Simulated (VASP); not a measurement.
A run of VASP 6.6.1 is set up as follows.

Contents of INCAR:

```
SYSTEM = P
PREC = Accurate
ENCUT = 500
EDIFF = 1E-6
ISMEAR = -1
SIGMA = 0.1
LREAL = .FALSE.
LASPH = .TRUE.
NELM = 120
ALGO = Normal
ISIF = 2
LWAVE = .FALSE.
LCHARG = .TRUE.
GGA = CA
LELF = .TRUE.
LVHAR = .TRUE.
NBANDS = 12
GGA_COMPAT = .FALSE.
```

KPOINTS

```
Automatic mesh
0
G
  13 13 7
  0 0 0
```

File POSCAR:

```
P
1.0
    2.4246941115      0.0000000000      0.0000000000
    0.0000000000      2.4385351442      0.0000000000
   -0.0203144631      0.0000000000      4.8524328982
P
2
Direct
    0.0000172959      0.0000000000      0.7514861819
    0.9999999700      0.0000000000      0.2505746400
```

Potentials or basis: VASP PAW LDA potentials, release 64 (P).

Launch:

```bash
$ cat potpaw_LDA.64/P/POTCAR > POTCAR
$ mpirun -np 1 vasp_std > vasp.out
```

(1) Estimate the pressure.

(2) Predict the band gap on the k mesh.

(3) Predict the largest force.

## Answers

(1) -2.3 GPa.

(2) zero (bands 5 and 6 overlap by 9.11 eV).

(3) 0.011 eV/Å.

Time and hardware: the LDA single point behind this (2 atoms in its input) took 56 s on one MPI rank of Intel Xeon (Emerald Rapids). The host was shared, so the time is rough.
